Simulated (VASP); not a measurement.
Here is a VASP 6.6.1 calculation.

INCAR

```
SYSTEM = InAs
  PREC = Accurate
  ENCUT = 400
  EDIFF = 1E-6
  ISMEAR = 0
  SIGMA = 0.05
  LREAL = .FALSE.
  LASPH = .TRUE.
  NELM = 120
  ALGO = Normal
  ISIF = 2
  LWAVE = .FALSE.
  LCHARG = .FALSE.
  LDIPOL = .TRUE.
  IDIPOL = 3
  DIPOL = 0.5 0.5 0.366
  GGA = PE
  IVDW = 12
  NBANDS = 26
  GGA_COMPAT = .FALSE.
  NELMDL = -8
```

KPOINTS

```
regular mesh
0
G
  6 6 1
  0 0 0
```

The input POSCAR:

```
InAs
1.0
    4.3353559979      0.0000000000      0.0000000000
   -2.1676779990      3.7545284287      0.0000000000
    0.0000000000      0.0000000000     18.8390615430
In As
2 2
Direct
    0.3333333333      0.6666666667      0.2744048986
    0.0000000000      1.0000000000      0.4925437247
    0.6666666667      0.3333333333      0.2388654015
    0.3333333333      0.6666666667      0.4570042277
```

Potentials or basis: VASP PAW PBE potentials, release 64 (In_d, As).

Run with:

```console
$ cat potpaw_PBE.64/In_d/POTCAR potpaw_PBE.64/As/POTCAR > POTCAR
$ mpirun -np 1 vasp_std > vasp.out
```

Estimate the dispersion energy per atom.

-0.192 eV.

What does it give for the largest force?

0.422 eV/Å.

What does it give for the band gap on the k mesh?

0.05 eV, direct.

Forces in eV/Å, atoms in the order of the input:
```
In   0.000  0.000  0.422
In   0.000  0.000 -0.067
As   0.000  0.000 -0.076
As   0.000  0.000 -0.279
```

Caveat: spin-orbit coupling is left out, which moves the levels of the heavy elements.

The PBE+D3(BJ) single point behind this (4 atoms in its input) took 75 s on one MPI rank of Intel Xeon Platinum 8488C (Sapphire Rapids). The host was shared with other jobs.
